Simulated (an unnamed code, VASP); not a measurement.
# Bi2Te3: VASP beside the unnamed code

The input INCAR:

```
ALGO = Normal
EDIFF = 1E-7
ENCUT = 520
GGA = PE
ISIF = 2
ISMEAR = -1
LASPH = T
LCHARG = F
LREAL = F
LWAVE = F
NBANDS = 32
NELM = 100
PREC = Accurate
SIGMA = 0.08
```

Contents of KPOINTS:

```
k-points
0
Gamma
  7 7 7
```

The input POSCAR:

```
Bi2Te3
1.0
    2.1710705528      1.2534681681     10.1656700000
   -2.1710705528      1.2534681681     10.1656700000
    0.0000000000     -2.5069363362     10.1656700000
Bi Te
2 3
Direct
    0.4000000000      0.4000000000      0.4000000000
    0.6000000000      0.6000000000      0.6000000000
    0.0000000000      0.0000000000      0.0000000000
    0.2095000000      0.2095000000      0.2095000000
    0.7905000000      0.7905000000      0.7905000000
```

Input for the unnamed code:

```yaml
crystal:
  lattice:
    - [2.1710705528, 1.2534681681, 10.16567]
    - [-2.1710705528, 1.2534681681, 10.16567]
    - [0.0, -2.5069363362, 10.16567]
  atoms:
    - { symbol: Bi, position: [0.4, 0.4, 0.4] }
    - { symbol: Bi, position: [0.6, 0.6, 0.6] }
    - { symbol: Te, position: [0.0, 0.0, 0.0] }
    - { symbol: Te, position: [0.2095, 0.2095, 0.2095] }
    - { symbol: Te, position: [0.7905, 0.7905, 0.7905] }
kpoints:
  mp_grid: { grid: [7, 7, 7] }
  band_path:
    path:
      - [0.0, 0.0, 0.0]
      - [0.5, 0.5, 0.5]
      - [0.8231974093, 0.1768025907, 0.5]
      - [0.5, -0.1768025907, 0.1768025907]
      - [0.5, 0.0, 0.0]
      - [0.0, 0.0, 0.0]
      - [0.3384012953, -0.3384012953, 0.0]
      - [0.6615987047, 0.0, 0.3384012953]
      - [0.5, 0.0, 0.5]
    npoints: 5
scf:
  occupations: { method: fermi_dirac, width: 0.08 }
hamiltonian:
  xc: pbe
  pseudopotentials: { kind: all_electron, lapw: { basis_error: 0.001 } }
output:
  forces: true
  stress: true
  eigenvalues: true
```

Change from the starting cell: equal xx and yy strain of -1 %.

Alike in both runs: task single point; functional PBE; k mesh 7 × 7 × 7; occupations fermi-dirac, width 0.08 eV; no spin polarisation.

|  | VASP | unnamed code |
| --- | --- | --- |
| version | VASP 6.6.1 | unnamed code |
| potentials or method | VASP PAW PBE potentials, release 64 (Bi_d, Te), cutoff 520 eV | all-electron LAPW, scalar-relativistic |

```tsv
	VASP	unnamed code	unnamed code less VASP
pressure (GPa)	3.0	3.1	+0.03
traceless stress, the component that is largest in VASP (GPa)	-0.30	-0.30	-0.002
rms of the force components (eV/Å)	0.030	0.024	-0.0052
```

Atom by atom the forces differ by 0.006 eV/Å (rms over components). The unnamed code ran all-electron here, and VASP with PAW potentials.

Neither program's run includes spin-orbit coupling.

Run times:

|  | VASP | unnamed code |
| --- | --- | --- |
| wall time | not given | 73 s |
| run on | 1 core | 2 threads |
| processor | Intel Xeon 8259CL | Arm Neoverse V2 |
| launch command | `mpirun -np 1 vasp_std > vasp.out` | `dft run input.yaml --threads 2 --pin off --max-ram 6144MiB --backend cpu --events-out ev --progress --plain --runs-dir out` |

Each time is that of a single run on a shared host, so it is rough. A run may also have computed things that aren't shown. The unnamed code was a development build.
